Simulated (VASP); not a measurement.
# NaCdCl3 (Pm-3m) in VASP: settings compared

Aim: see how the results for NaCdCl3 move with the level of theory and the settings. Levels: PBE, PBE-based screened hybrid with 40 % exact exchange. Tasks: single point.

All numbers are computed with VASP 6.6.1; they aren't measurements. Logs are shortened: lines on timing, memory, paths and dates and some standing lists are left out, and cuts for length are marked.

## (1) The cell of the first run

The structure is cubic, space group Pm-3m (No. 221). Conventional cell: a = 5.167 Å, b = 5.167 Å, c = 5.167 Å, α = 90.00°, β = 90.00°, γ = 90.00°. Within 4.8 Å of Na (site symmetry m-3m) lie 12 Cl at 3.65 Å and 8 Cd at 4.48 Å. Within 3.4 Å of Cd (site symmetry m-3m) lie 6 Cl at 2.58 Å. Within 3.4 Å of Cl (site symmetry 4/mmm) lie 2 Cd at 2.58 Å.

## (2) Single point, PBE

INCAR reads:

```
PREC = Accurate ; ENCUT = 500
EDIFF = 1E-6 ; ISMEAR = 0
SIGMA = 0.01 ; LREAL = F
LASPH = T ; NELM = 120
ALGO = Normal ; ISIF = 2
LWAVE = F ; LCHARG = T
GGA = PE ; LELF = T
LVHAR = T ; NBANDS = 28
GGA_COMPAT = F
```

KPOINTS reads:

```
regular mesh
0
Gamma
  4 4 4
```

POSCAR reads:

```
NaCdCl3
1.0
    5.1673049443      0.0000000000      0.0000000000
    0.0000000000      5.1673049443      0.0000000000
    0.0000000000      0.0000000000      5.1673049443
Na Cd Cl
1 1 3
Direct
    0.0000000000      0.0000000000      0.0000000000
    0.5000000000      0.5000000000      0.5000000000
    0.5000000000      0.5000000000      0.0000000000
    0.5000000000      0.0000000000      0.5000000000
    0.0000000000      0.5000000000      0.5000000000
```

Potentials or basis: VASP PAW PBE potentials, release 64 (Na_pv, Cd, Cl).

Command:

```
$ cat potpaw_PBE.64/Na_pv/POTCAR potpaw_PBE.64/Cd/POTCAR potpaw_PBE.64/Cl/POTCAR > POTCAR
$ mpirun -np 1 vasp_std > vasp.out
```

OUTCAR:

```text
PREC = Accurate
   ENCUT = 500
   EDIFF = 1E-6
   ISMEAR = 0
   LREAL = F
   LASPH = T
   NELM = 120
   ISIF = 2
   GGA = PE

 ion  position               nearest neighbor table
   1  0.000  0.000  0.000-
   2  0.500  0.500  0.500-   3 2.58   4 2.58   5 2.58   3 2.58   4 2.58   5 2.58
   3  0.500  0.500  0.000-   2 2.58   2 2.58
   4  0.500  0.000  0.500-   2 2.58   2 2.58
   5  0.000  0.500  0.500-   2 2.58   2 2.58

  LATTYP: Found a simple cubic cell.
 ALAT       =     5.1673049443

  Lattice vectors:

 A1 = (   5.1673049443,   0.0000000000,   0.0000000000)
 A2 = (   0.0000000000,   5.1673049443,   0.0000000000)
 A3 = (   0.0000000000,   0.0000000000,   5.1673049443)

Analysis of symmetry for initial positions (statically):
=====================================================================
 Subroutine PRICEL returns:
 Original cell was already a primitive cell.

 Routine SETGRP: Setting up the symmetry group for a
 simple cubic supercell.

 Subroutine GETGRP returns: Found 48 space group operations
 (whereof 48 operations were pure point group operations)
 out of a pool of 48 trial point group operations.

The static configuration has the point symmetry O_h .

Analysis of symmetry for dynamics (positions and initial velocities):
=====================================================================
 Subroutine PRICEL returns:
 Original cell was already a primitive cell.

 Routine SETGRP: Setting up the symmetry group for a
 simple cubic supercell.

 Subroutine GETGRP returns: Found 48 space group operations
 (whereof 48 operations were pure point group operations)
 out of a pool of 48 trial point group operations.

The dynamic configuration has the point symmetry O_h .

 Subroutine INISYM returns: Found 48 space group operations
 (whereof 48 operations are pure point group operations),
 and found     1 'primitive' translations

----------------------------------------------------------------------------------------

                                     Primitive cell

  volume of cell :     137.9724

  direct lattice vectors                    reciprocal lattice vectors
     5.167304944  0.000000000  0.000000000     0.193524480  0.000000000  0.000000000
     0.000000000  5.167304944  0.000000000     0.000000000  0.193524480  0.000000000
     0.000000000  0.000000000  5.167304944     0.000000000  0.000000000  0.193524480

  length of vectors
     5.167304944  5.167304944  5.167304944     0.193524480  0.193524480  0.193524480

  position of ions in fractional coordinates (direct lattice)
     0.000000000  0.000000000  0.000000000
     0.500000000  0.500000000  0.500000000
     0.500000000  0.500000000  0.000000000
     0.500000000  0.000000000  0.500000000
     0.000000000  0.500000000  0.500000000

  ion indices of the primitive-cell ions
   primitive index   ion index
                 1           1
                 2           2
                 3           3
                 4           4
                 5           5

----------------------------------------------------------------------------------------

 KPOINTS: regular mesh

Automatic generation of k-mesh.
 Grid dimensions read from file:
 generate k-points for:    4    4    4

 Generating k-lattice:

  Cartesian coordinates                     Fractional coordinates (reciprocal lattice)
     0.048381120  0.000000000  0.000000000     0.250000000  0.000000000  0.000000000
     0.000000000  0.048381120  0.000000000     0.000000000  0.250000000  0.000000000
     0.000000000  0.000000000  0.048381120     0.000000000  0.000000000  0.250000000

  Length of vectors
     0.048381120  0.048381120  0.048381120

  Shift w.r.t. Gamma in fractional coordinates (k-lattice)
     0.000000000  0.000000000  0.000000000

 Subroutine IBZKPT returns following result:
 ===========================================

 Found     10 irreducible k-points:

 Following reciprocal coordinates:
            Coordinates               Weight
  0.000000  0.000000  0.000000      1.000000
  0.250000  0.000000  0.000000      6.000000
  0.500000  0.000000  0.000000      3.000000
  0.250000  0.250000  0.000000     12.000000
  0.500000  0.250000  0.000000     12.000000
  0.500000  0.500000  0.000000      3.000000
  0.250000  0.250000  0.250000      8.000000
  0.500000  0.250000  0.250000     12.000000
  0.500000  0.500000  0.250000      6.000000
  0.500000  0.500000  0.500000      1.000000
   k-points           NKPTS =     10   k-points in BZ     NKDIM =     10   number of bands    NBANDS=     28
   number of dos      NEDOS =    301   number of ions     NIONS =      5
   total plane-waves  NPLWV =  64000
   dimension x,y,z NGX =    40 NGY =   40 NGZ =   40
   dimension x,y,z NGXF=    80 NGYF=   80 NGZF=   80
   ions per type =               1   1   3
   NGX,Y,Z   is equivalent  to a cutoff of  12.87, 12.87, 12.87 a.u.
   NGXF,Y,Z  is equivalent  to a cutoff of  25.74, 25.74, 25.74 a.u.
 SYSTEM =  unknown system
   PREC   = accura    normal or accurate (medium, high low for compatibility)
   ISTART =      0    job   : 0-new  1-cont  2-samecut
   ICHARG =      2    charge: 1-file 2-atom 10-const
   ISPIN  =      1    spin polarized calculation?
   LNONCOLLINEAR =      F non collinear calculations
   LSORBIT =      F    spin-orbit coupling
   LASPH  =      T    aspherical Exc in radial PAW
   ENCUT  =  500.0 eV  36.75 Ry    6.06 a.u.   9.42  9.42  9.42*2*pi/ulx,y,z
   NELM   =    120;   NELMIN=  2; NELMDL= -5     # of ELM steps
   EDIFF  = 0.1E-05   stopping-criterion for ELM
   LREAL  =      F    real-space projection
   EDIFFG = 0.1E-04   stopping-criterion for IOM
   NSW    =      0    number of steps for IOM
   IBRION =     -1    ionic relax: 0-MD 1-quasi-New 2-CG
   NFREE  =      0    steps in history (QN), initial steepest desc. (CG)
   ISIF   =      2    stress and relaxation
   ISYM   =      2    0-nonsym 1-usesym 2-fastsym
   POTIM  = 0.5000    time-step for ionic-motion
   TEBEG  =    0.0;   TEEND  =   0.0 temperature during run
   PSTRESS=    0.0 pullay stress
   NELECT =      40.0000    total number of electrons
   NUPDOWN=      -1.0000    fix difference up-down
   EMIN   =  10.00;   EMAX   =-10.00  energy-range for DOS
   EFERMI =   0.00;   METHOD = LEGACY
   ISMEAR =     0;   SIGMA  =   0.01  broadening in eV -4-tet -1-fermi 0-gaus
   EFERMI_NEDOS =   21; number of points for ismear=-14 and -15
   IALGO  =     38    algorithm
   IMIX   =      4    mixing-type and parameters
     AMIX     =   0.40;   BMIX     =  1.00
     AMIX_MAG =   1.60;   BMIX_MAG =  1.00
  volume/ion in A,a.u.               =      27.59       186.22
  Fermi-wavevector in a.u.,A,eV,Ry     =   1.083505  2.047527 15.972996  1.173982
  Thomas-Fermi vector in A             =   2.219572
   LORBIT       =      0    0 simple, 1 ext, 2 COOP (PROOUT), +10 PAW based schemes
   GGA     = PE    functional components
   LHFCALC =     F    Hartree Fock is set to
   AEXX    =    0.0000 exact exchange contribution
   IVDW    =     0    specifies the selected vdW correction
   LEPSILON=     F    determine dielectric tensor
   LRPA    =     F    only Hartree local field effects (RPA)
 non-spin polarized calculation
 Gauss-broadening in eV      SIGMA  =   0.01
  energy-cutoff  :      500.00
  volume of cell :      137.97
 maximum number of plane-waves:      3544
 NGX is ok and might be reduce to    40

 number of electron      40.0000024 magnetization

 Free energy of the ion-electron system (eV)
  ---------------------------------------------------
  ext. energy  EPLUGINS =         0.00000000
  ---------------------------------------------------
  free energy    TOTEN  =       -13.63743949 eV

  energy without entropy =      -13.63743949  energy(sigma->0) =      -13.63743949

 E-fermi :  -0.4055     XC(G=0):  -7.8886

 val. band max:       -0.5112247569   @ k =   0.5000   0.5000   0.5000
 cond. band min:       1.3703655337   @ k =   0.0000   0.0000   0.0000
 fundamental gap:      1.8815902907
 Fermi energy:        -0.4055250278

 k-point     1 :       0.0000    0.0000    0.0000
  band No.  band energies     occupation
      1     -23.6494      2.00000
      2     -23.6494      2.00000
      3     -23.6494      2.00000
      4     -14.2785      2.00000
      5     -13.6956      2.00000
      6     -13.6956      2.00000
[... 20 lines left out ...]
     27       8.5036      0.00000
     28       9.5034      0.00000

 k-point     2 :       0.2500    0.0000    0.0000
  band No.  band energies     occupation
      1     -23.6496      2.00000
      2     -23.6494      2.00000
      3     -23.6494      2.00000
      4     -14.1926      2.00000
      5     -13.7185      2.00000
      6     -13.6931      2.00000
[... 20 lines left out ...]
     27       8.7750      0.00000
     28       9.6078      0.00000

 k-point     3 :       0.5000    0.0000    0.0000
  band No.  band energies     occupation
      1     -23.6498      2.00000
      2     -23.6494      2.00000
      3     -23.6494      2.00000
      4     -14.0888      2.00000
      5     -13.7568      2.00000
      6     -13.6905      2.00000
[... 20 lines left out ...]
     27       9.0562      0.00000
     28       9.2882      0.00000

 k-point     4 :       0.2500    0.2500    0.0000
  band No.  band energies     occupation
      1     -23.6496      2.00000
      2     -23.6496      2.00000
      3     -23.6494      2.00000
      4     -14.1075      2.00000
      5     -13.7218      2.00000
      6     -13.7056      2.00000
[... 144 lines left out ...]
     27       8.2973      0.00000
     28       8.6984      0.00000

 k-point     9 :       0.5000    0.5000    0.2500
  band No.  band energies     occupation
      1     -23.6497      2.00000
      2     -23.6497      2.00000
      3     -23.6495      2.00000
      4     -13.8175      2.00000
      5     -13.7436      2.00000
      6     -13.7436      2.00000
[... 20 lines left out ...]
     27       8.0145      0.00000
     28       8.0671      0.00000

 k-point    10 :       0.5000    0.5000    0.5000
  band No.  band energies     occupation
      1     -23.6497      2.00000
      2     -23.6497      2.00000
      3     -23.6497      2.00000
      4     -13.7397      2.00000
      5     -13.7397      2.00000
      6     -13.7397      2.00000
[... 20 lines left out ...]
     27       8.5275      0.00000
     28       8.5275      0.00000

------------------------ aborting loop because EDIFF is reached ----------------------------------------

  FORCE on cell =-STRESS in cart. coord.  units (eV):
  Direction    XX          YY          ZZ          XY          YZ          ZX
  --------------------------------------------------------------------------------------
  -------------------------------------------------------------------------------------
  Total        0.9503882      0.9503882      0.9503882     -0.0000000     -0.0000000      0.0000000
  in kB       11.0361946     11.0361946     11.0361946     -0.0000000     -0.0000000      0.0000000
  external PRESSURE =      11.0361946 kB  Pullay stress =       0.0000000 kB

 VOLUME and BASIS-vectors are now :
 -----------------------------------------------------------------------------
  energy-cutoff  :      500.00
  volume of cell :      137.97
      direct lattice vectors                 reciprocal lattice vectors
     5.167304944  0.000000000  0.000000000     0.193524480  0.000000000  0.000000000
     0.000000000  5.167304944  0.000000000     0.000000000  0.193524480  0.000000000
     0.000000000  0.000000000  5.167304944     0.000000000  0.000000000  0.193524480

 POSITION                                       TOTAL-FORCE (eV/Angst)
 -----------------------------------------------------------------------------------
      0.00000      0.00000      0.00000         0.000000      0.000000      0.000000
      2.58365      2.58365      2.58365         0.000000      0.000000      0.000000
      2.58365      2.58365      0.00000         0.000000      0.000000      0.000000
      2.58365      0.00000      2.58365         0.000000      0.000000      0.000000
      0.00000      2.58365      2.58365         0.000000      0.000000      0.000000
 -----------------------------------------------------------------------------------
    total drift:                               -0.000000      0.000000     -0.000000

  FREE ENERGIE OF THE ION-ELECTRON SYSTEM (eV)
  ---------------------------------------------------
  free  energy   TOTEN  =       -13.6374394925 eV

  energy  without entropy=      -13.6374394925  energy(sigma->0) =      -13.63743949
```

Wall time 38 s (1 thread of Intel Xeon 8481C, shared host); peak memory 0.24 GiB.

What came out:

```
Free energy            : -13.6374 eV
Pressure               : 1.1 GPa
Band gap on the k mesh : 1.88 eV (least direct gap 2.69 eV)
```

## (3) Single point, PBE

INCAR reads:

```
SYSTEM = NaCdCl3
ALGO = Normal
EDIFF = 1E-6
ENCUT = 500
GGA = PE
GGA_COMPAT = .FALSE.
ISIF = 2
ISMEAR = 1
LASPH = .TRUE.
LCHARG = .TRUE.
LELF = .TRUE.
LREAL = .FALSE.
LVHAR = .TRUE.
LWAVE = .FALSE.
NBANDS = 28
NELM = 120
PREC = Accurate
SIGMA = 0.001
```

KPOINTS reads:

```
k-points
0
G
  4 4 4
  0 0 0
```

POSCAR is that of step 2.

Potentials or basis: VASP PAW PBE potentials, release 64 (Na_pv, Cd, Cl).

Command:

```
$ cat potpaw_PBE.64/Na_pv/POTCAR potpaw_PBE.64/Cd/POTCAR potpaw_PBE.64/Cl/POTCAR > POTCAR
$ mpirun -np 1 vasp_std > vasp.out
```

Run time: 33 s. Hardware: 1 thread of Intel Xeon (Emerald Rapids), shared host; peak memory 0.24 GiB.

Results (log left out):

* Free energy: -13.6374 eV
* Pressure: 1.1 GPa
* Band gap on the k mesh: 1.88 eV (least direct gap 2.69 eV)

Levels at points of the mesh, in eV from the valence-band top:
```tsv
k point	band 17	band 18	band 19	band 20	band 21	band 22	band 23	band 24
(0.00, 0.00, 0.00)	-0.94	-0.80	-0.80	-0.80	1.88	3.81	7.95	7.95
(0.50, 0.00, 0.00)	-1.10	-1.09	-0.85	-0.85	4.57	5.42	6.30	8.61
(0.50, 0.50, 0.00)	-1.08	-1.08	-0.33	-0.01	5.78	6.40	7.09	7.09
(0.50, 0.50, 0.50)	-0.32	-0.32	0.00	0.00	4.69	6.43	6.43	6.43
```

A k mesh can miss the band edges.

(Continued in part 2 of 2.)
